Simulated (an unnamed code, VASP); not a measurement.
## SnSe2 in VASP and in the unnamed code

The input INCAR:

```
SYSTEM = SnSe2
PREC     = Accurate       ! precision mode
ENCUT    = 520            ! plane-wave cutoff, eV
EDIFF    = 1E-7           ! SCF threshold, eV
ISMEAR   = 0              ! smearing method
SIGMA    = 0.02           ! smearing width, eV
LREAL    = .False.        ! projectors in reciprocal space
LASPH    = .True.         ! aspherical terms in the spheres
NELM     = 80             ! most SCF steps
ALGO     = Normal         ! electronic algorithm
ISIF     = 2              ! what is computed and relaxed
LWAVE    = .False.        ! write WAVECAR
LCHARG   = .True.         ! write CHGCAR
GGA      = PE             ! functional
LELF     = .True.         ! ELF
LVHAR    = .True.       
NBANDS   = 20             ! bands
```

File KPOINTS:

```
regular mesh
0
Gamma
  12 12 4
  0 0 0
```

The input POSCAR:

```
SnSe2
1.0
    3.8716723131      0.0000000000      0.0000000000
   -1.9358361566      3.3529665783      0.0000000000
    0.0000000000      0.0000000000      6.5528349644
Sn Se
1 2
Direct
    0.0000000000      0.0000000000      0.0000000000
    0.6666666667      0.3333333333      0.7569233565
    0.3333333333      0.6666666667      0.2430766435
```

Input for the unnamed code:

```yaml
crystal:
  lattice:
    - [3.8716723131, 0.0, 0.0]
    - [-1.9358361566, 3.3529665783, 0.0]
    - [0.0, 0.0, 6.5528349644]
  atoms:
    - { symbol: Sn, position: [0.0, 0.0, 0.0] }
    - { symbol: Se, position: [0.6666666667, 0.3333333333, 0.7569233565] }
    - { symbol: Se, position: [0.3333333333, 0.6666666667, 0.2430766435] }
basis:
  ecutwfc: 420
kpoints:
  mp_grid: { grid: [12, 12, 4] }
  band_path: { path: [VBM, CBM], npoints: 2 }
hamiltonian:
  xc: pbe
scf:
  occupations: { method: gaussian, width: 0.02 }
output:
  forces: true
  stress: true
  eigenvalues: true
checkpoint:
  read: start.run
  write: ck
  compress: false
  write_wavefunctions: false
  write_every: 100000
```

Alike in both runs: task single point; functional PBE; k mesh 12 × 12 × 4; occupations gaussian, width 0.02 eV; no spin polarisation.

```csv
,VASP,unnamed code
version,VASP 6.6.1,unnamed code
potentials or method,"VASP PAW PBE potentials, release 64 (Sn_d, Se)","scalar-relativistic, plane waves, PAW"
plane-wave cutoff (eV),520,420
valence electrons in the cell,26,46
```

VASP gave:

- gap on the k mesh at the Fermi level (eV): 0.70
- least direct gap on the mesh (eV): 1.12
- pressure (GPa): 0.3
- traceless stress, the component that is largest in VASP (GPa): 0.12
- rms of the force components (eV/Å): 0.007

Task: What did the unnamed code give for the same quantities?

Result: gap on the k mesh at the Fermi level (eV): 0.70; least direct gap on the mesh (eV): 1.12; pressure (GPa): 0.3; traceless stress, the component that is largest in VASP (GPa): 0.11; rms of the force components (eV/Å): 0.001.

Atom by atom the forces differ by 0.006 eV/Å (rms over components). VASP's potentials hold 26 valence electrons a cell and the unnamed code's 46, so a difference there can come from the potentials and not from the codes.

How long it took:

|  | VASP | unnamed code |
| --- | --- | --- |
| wall time | not given | 15 s |
| run on | 1 core | 1 thread |
| processor | Intel Xeon 8259CL | Intel Xeon Platinum 8488C (Sapphire Rapids) |
| launch command | `mpirun -np 1 vasp_std > vasp.out` | `dft run input.yaml --threads 1 --pin off --max-ram 2560MiB --backend cpu --events-out ev --progress --plain --runs-dir out` |

Each run was timed once on a shared host, so it is rough. A run may also have computed things that aren't shown. The unnamed code was a development build. These times show the scale of the cost.
